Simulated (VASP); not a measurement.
# BN (Cmcm) in VASP: single point with PBE

Aim: the single point of BN with PBE.

Program: VASP 6.6.1. These are calculated values, not measurements. Logs are shortened: lines on timing, memory, paths and dates and some standing lists are left out, and cuts for length are marked.

**1. The cell of the first run**

The typed cell holds 36 atoms: a = 7.465 Å, b = 7.465 Å, c = 6.495 Å, α = 90.00°, β = 90.00°, γ = 120.00°.

**2. Single point, PBE**

INCAR reads:

```
ALGO = Normal
EDIFF = 1E-6
ENCUT = 600
GGA = PE
GGA_COMPAT = F
ISIF = 2
ISMEAR = -1
LASPH = T
LCHARG = F
LREAL = Auto
LWAVE = F
NBANDS = 96
NELM = 120
PREC = Accurate
SIGMA = 0.01
```

KPOINTS reads:

```
k-points
0
Gamma
  1 1 1
```

POSCAR reads:

```
BN
1.0
    7.4650312809      0.0000000000      0.0000000000
   -3.7325156404      6.4649067293      0.0000000000
    0.0000000000      0.0000000000      6.4954828800
B N
18 18
Direct
    0.1111968464      0.2221364869      0.2500000000
    0.2221364869      0.1111968464      0.7500000000
    0.1111968464      0.5554698202      0.2500000000
    0.2221364869      0.4445301798      0.7500000000
    0.1111968464      0.8888031536      0.2500000000
    0.2221364869      0.7778635131      0.7500000000
    0.4445301798      0.2221364869      0.2500000000
    0.5554698202      0.1111968464      0.7500000000
    0.4445301798      0.5554698202      0.2500000000
    0.5554698202      0.4445301798      0.7500000000
    0.4445301798      0.8888031536      0.2500000000
    0.5554698202      0.7778635131      0.7500000000
    0.7778635131      0.2221364869      0.2500000000
    0.8888031536      0.1111968464      0.7500000000
    0.7778635131      0.5554698202      0.2500000000
    0.8888031536      0.4445301798      0.7500000000
    0.7778635131      0.8888031536      0.2500000000
    0.8888031536      0.7778635131      0.7500000000
    0.1114069253      0.2219264080      0.7500000000
    0.2219264080      0.1114069253      0.2500000000
    0.1114069253      0.5552597413      0.7500000000
    0.2219264080      0.4447402587      0.2500000000
    0.1114069253      0.8885930747      0.7500000000
    0.2219264080      0.7780735920      0.2500000000
    0.4447402587      0.2219264080      0.7500000000
    0.5552597413      0.1114069253      0.2500000000
    0.4447402587      0.5552597413      0.7500000000
    0.5552597413      0.4447402587      0.2500000000
    0.4447402587      0.8885930747      0.7500000000
    0.5552597413      0.7780735920      0.2500000000
    0.7780735920      0.2219264080      0.7500000000
    0.8885930747      0.1114069253      0.2500000000
    0.7780735920      0.5552597413      0.7500000000
    0.8885930747      0.4447402587      0.2500000000
    0.7780735920      0.8885930747      0.7500000000
    0.8885930747      0.7780735920      0.2500000000
```

Potentials or basis: VASP PAW PBE potentials, release 64 (B, N).

Run with:

```
cat potpaw_PBE.64/B/POTCAR potpaw_PBE.64/N/POTCAR > POTCAR
mpirun -np 1 vasp_gam > vasp.out
```

OUTCAR:

```text
EDIFF = 1E-6
   ENCUT = 600
   GGA = PE
   ISIF = 2
   ISMEAR = -1
   LASPH = T
   LREAL = Auto
   NELM = 120
   PREC = Accurate

 ion  position               nearest neighbor table
   1  0.111  0.222  0.250-  20 1.43  32 1.44  22 1.44
   2  0.222  0.111  0.750-  19 1.43  23 1.44  25 1.44
   3  0.111  0.555  0.250-  22 1.43  34 1.44  24 1.44
   4  0.222  0.445  0.750-  21 1.43  19 1.44  27 1.44
   5  0.111  0.889  0.250-  24 1.43  20 1.44  36 1.44
   6  0.222  0.778  0.750-  23 1.43  21 1.44  29 1.44
[... 37 lines left out ...]
 A1 = (   7.4650312809,   0.0000000000,   0.0000000000)
 A2 = (  -3.7325156404,   6.4649067293,   0.0000000000)
 A3 = (   0.0000000000,   0.0000000000,   6.4954828800)

Analysis of symmetry for initial positions (statically):
=====================================================================
 Subroutine PRICEL returns following result:

  LATTYP: Found a hexagonal cell.
 ALAT       =     2.4883437608
 C/A-ratio  =     2.6103639627

  Lattice vectors:

 A1 = (   2.4883437608,   0.0000000000,   0.0000000000)
 A2 = (  -1.2441718800,   2.1549689096,   0.0000000000)
 A3 = (   0.0000000000,   0.0000000000,   6.4954828800)

   9 primitive cells build up your supercell.

 Routine SETGRP: Setting up the symmetry group for a
 hexagonal supercell.

 Subroutine GETGRP returns: Found  8 space group operations
 (whereof  4 operations were pure point group operations)
 out of a pool of 24 trial point group operations.

The static configuration has the point symmetry C_2h.
 The point group associated with its full space group is D_2h.

Analysis of symmetry for dynamics (positions and initial velocities):
=====================================================================
 Subroutine PRICEL returns following result:

  LATTYP: Found a hexagonal cell.
 ALAT       =     2.4883437608
 C/A-ratio  =     2.6103639627

  Lattice vectors:

 A1 = (   2.4883437608,   0.0000000000,   0.0000000000)
 A2 = (  -1.2441718800,   2.1549689096,   0.0000000000)
 A3 = (   0.0000000000,   0.0000000000,   6.4954828800)

   9 primitive cells build up your supercell.

 Routine SETGRP: Setting up the symmetry group for a
 hexagonal supercell.

 Subroutine GETGRP returns: Found  8 space group operations
 (whereof  4 operations were pure point group operations)
 out of a pool of 24 trial point group operations.

[... 83 lines left out ...]
   EDIFFG = 0.1E-04   stopping-criterion for IOM
   NSW    =      0    number of steps for IOM
   IBRION =     -1    ionic relax: 0-MD 1-quasi-New 2-CG
   NFREE  =      0    steps in history (QN), initial steepest desc. (CG)
   ISIF   =      2    stress and relaxation
   ISYM   =      2    0-nonsym 1-usesym 2-fastsym
   POTIM  = 0.5000    time-step for ionic-motion
   TEBEG  =    0.0;   TEEND  =   0.0 temperature during run
   PSTRESS=    0.0 pullay stress
   NELECT =     144.0000    total number of electrons
   NUPDOWN=      -1.0000    fix difference up-down
   EMIN   =  10.00;   EMAX   =-10.00  energy-range for DOS
   EFERMI =   0.00;   METHOD = LEGACY
   ISMEAR =    -1;   SIGMA  =   0.01  broadening in eV -4-tet -1-fermi 0-gaus
   EFERMI_NEDOS =   21; number of points for ismear=-14 and -15
   IALGO  =     38    algorithm
   IMIX   =      4    mixing-type and parameters
     AMIX     =   0.40;   BMIX     =  1.00
     AMIX_MAG =   1.60;   BMIX_MAG =  1.00
  volume/ion in A,a.u.               =       8.71        58.76
  Fermi-wavevector in a.u.,A,eV,Ry     =   1.263166  2.387038 21.709310  1.595589
  Thomas-Fermi vector in A             =   2.396537
   LORBIT       =      0    0 simple, 1 ext, 2 COOP (PROOUT), +10 PAW based schemes
   GGA     = PE    functional components
   LHFCALC =     F    Hartree Fock is set to
   AEXX    =    0.0000 exact exchange contribution
   IVDW    =     0    specifies the selected vdW correction
   LEPSILON=     F    determine dielectric tensor
   LRPA    =     F    only Hartree local field effects (RPA)
 non-spin polarized calculation
  energy-cutoff  :      600.00
  volume of cell :      313.48
 maximum number of plane-waves:      5218
 NGX is ok and might be reduce to    60

 number of electron     143.9999978 magnetization

 Free energy of the ion-electron system (eV)
  ---------------------------------------------------
  ext. energy  EPLUGINS =         0.00000000
  ---------------------------------------------------
  free energy    TOTEN  =      -313.37097579 eV

  energy without entropy =     -313.37097579  energy(sigma->0) =     -313.37097579

 E-fermi :   2.7974     XC(G=0): -10.2267

 val. band max:        2.5168033403   @ k =   0.0000   0.0000   0.0000
 cond. band min:       7.4889194334   @ k =   0.0000   0.0000   0.0000
 fundamental gap:      4.9721160931
 Fermi energy:         2.7974221748

 k-point     1 :       0.0000    0.0000    0.0000
  band No.  band energies     occupation
      1     -15.3324      2.00000
      2     -14.9844      2.00000
      3     -13.3066      2.00000
      4     -13.3066      2.00000
      5     -13.3013      2.00000
      6     -13.3013      2.00000
[... 76 lines left out ...]
     83       9.5215      0.00000
     84      10.4371      0.00000
 [bands above 84 left out]

------------------------ aborting loop because EDIFF is reached ----------------------------------------

  FORCE on cell =-STRESS in cart. coord.  units (eV):
  Direction    XX          YY          ZZ          XY          YZ          ZX
  --------------------------------------------------------------------------------------
  -------------------------------------------------------------------------------------
  Total       21.4339240     20.2368156     11.8139820     -1.0367263     -0.0000000      0.0000000
  in kB      109.5486250    103.4302130     60.3811735     -5.2987002     -0.0000000      0.0000000
  external PRESSURE =      91.1200038 kB  Pullay stress =       0.0000000 kB

 VOLUME and BASIS-vectors are now :
 -----------------------------------------------------------------------------
  energy-cutoff  :      600.00
  volume of cell :      313.48
      direct lattice vectors                 reciprocal lattice vectors
     7.465031281  0.000000000  0.000000000     0.133957912  0.077340636  0.000000000
    -3.732515640  6.464906729  0.000000000     0.000000000  0.154681273  0.000000000
     0.000000000  0.000000000  6.495482880     0.000000000  0.000000000  0.153953142

 POSITION                                       TOTAL-FORCE (eV/Angst)
 -----------------------------------------------------------------------------------
      0.00096      1.43609      1.62387        -0.186830      0.107866     -0.000000
      1.24321      0.71888      4.87161         0.186830     -0.107866     -0.000000
     -1.24321      3.59106      1.62387        -0.186830      0.107866     -0.000000
     -0.00096      2.87385      4.87161         0.186830     -0.107866      0.000000
     -2.48738      5.74603      1.62387        -0.186830      0.107866     -0.000000
     -1.24513      5.02882      4.87161         0.186830     -0.107866     -0.000000
[... 28 lines left out ...]
      2.49166      5.74467      4.87161        -0.191678      0.110665      0.000000
      3.72920      5.03017      1.62387         0.191678     -0.110665     -0.000000
 -----------------------------------------------------------------------------------
    total drift:                               -0.000000      0.000000     -0.000000

  FREE ENERGIE OF THE ION-ELECTRON SYSTEM (eV)
  ---------------------------------------------------
  free  energy   TOTEN  =      -313.3709757938 eV

  energy  without entropy=     -313.3709757938  energy(sigma->0) =     -313.37097579
```

OSZICAR:

```text
N       E                     dE             d eps       ncg     rms          rms(c)
DAV:   1     0.148661913765E+04    0.14866E+04   -0.88796E+04   192   0.167E+03
DAV:   2    -0.180524882855E+03   -0.16671E+04   -0.15639E+04   296   0.416E+02
DAV:   3    -0.343444204027E+03   -0.16292E+03   -0.16091E+03   232   0.138E+02
DAV:   4    -0.347556203738E+03   -0.41120E+01   -0.40996E+01   240   0.216E+01
DAV:   5    -0.347624890735E+03   -0.68687E-01   -0.68663E-01   232   0.274E+00    0.346E+01
DAV:   6    -0.316953360662E+03    0.30672E+02   -0.84092E+01   208   0.282E+01    0.155E+01
DAV:   7    -0.314096012451E+03    0.28573E+01   -0.55534E+00   208   0.776E+00    0.956E+00
DAV:   8    -0.313394225189E+03    0.70179E+00   -0.28036E+00   216   0.483E+00    0.127E+00
DAV:   9    -0.313360892060E+03    0.33333E-01   -0.12267E-01   224   0.115E+00    0.571E-01
DAV:  10    -0.313370141455E+03   -0.92494E-02   -0.12461E-02   224   0.351E-01    0.117E-01
DAV:  11    -0.313371017136E+03   -0.87568E-03   -0.22010E-03   224   0.154E-01    0.795E-02
DAV:  12    -0.313370971541E+03    0.45595E-04   -0.50988E-04   232   0.743E-02    0.107E-02
DAV:  13    -0.313370975521E+03   -0.39800E-05   -0.13688E-05   224   0.126E-02    0.311E-03
DAV:  14    -0.313370975794E+03   -0.27246E-06   -0.85349E-07   144   0.292E-03
   1 F= -.31337098E+03 E0= -.31337098E+03  d E =-.863706E-12
```

stdout:

```text
POSCAR found type information on POSCAR B N
 POSCAR found :  2 types and      36 ions
 scaLAPACK will be used
 LDA part: xc-table for (Slater+PW92), standard interpolation
 POSCAR, INCAR and KPOINTS ok, starting setup
 FFT: planning ... GRIDC
 FFT: planning ... GRID_SOFT
 FFT: planning ... GRID
 WAVECAR not read
 entering main loop
```

Wall time 78 s (1 thread of Intel Xeon 8481C, shared host); peak memory 0.42 GiB.

Results:

```yaml
Free_energy: -313.3710 eV
Pressure: 9.1 GPa
Largest_force: 0.221 eV/Å
Band_gap_on_the_k_mesh: 4.97 eV
```

Forces on the atoms (eV/Å):
```
B   -0.187  0.108  0.000
B    0.187 -0.108  0.000
B   -0.187  0.108  0.000
B    0.187 -0.108  0.000
B   -0.187  0.108  0.000
B    0.187 -0.108  0.000
B   -0.187  0.108  0.000
B    0.187 -0.108  0.000
B   -0.187  0.108  0.000
B    0.187 -0.108  0.000
B   -0.187  0.108  0.000
B    0.187 -0.108  0.000
B   -0.187  0.108  0.000
B    0.187 -0.108  0.000
B   -0.187  0.108  0.000
B    0.187 -0.108  0.000
B   -0.187  0.108  0.000
B    0.187 -0.108  0.000
N   -0.192  0.111  0.000
N    0.192 -0.111  0.000
N   -0.192  0.111  0.000
N    0.192 -0.111  0.000
N   -0.192  0.111  0.000
N    0.192 -0.111  0.000
N   -0.192  0.111  0.000
N    0.192 -0.111  0.000
N   -0.192  0.111  0.000
N    0.192 -0.111  0.000
N   -0.192  0.111  0.000
N    0.192 -0.111  0.000
N   -0.192  0.111  0.000
N    0.192 -0.111  0.000
N   -0.192  0.111  0.000
N    0.192 -0.111  0.000
N   -0.192  0.111  0.000
N    0.192 -0.111  0.000
```

Stress tensor (GPa, compression positive):
```
10.95 -0.53  0.00
-0.53 10.34  0.00
 0.00  0.00  6.04
```

Caveat: the k points lie up to 0.97 Å⁻¹ apart; this functional lacks dispersion, which binds layers or chains, so the pressure and a relaxed spacing across them are unreliable. A k mesh can miss the band edges.
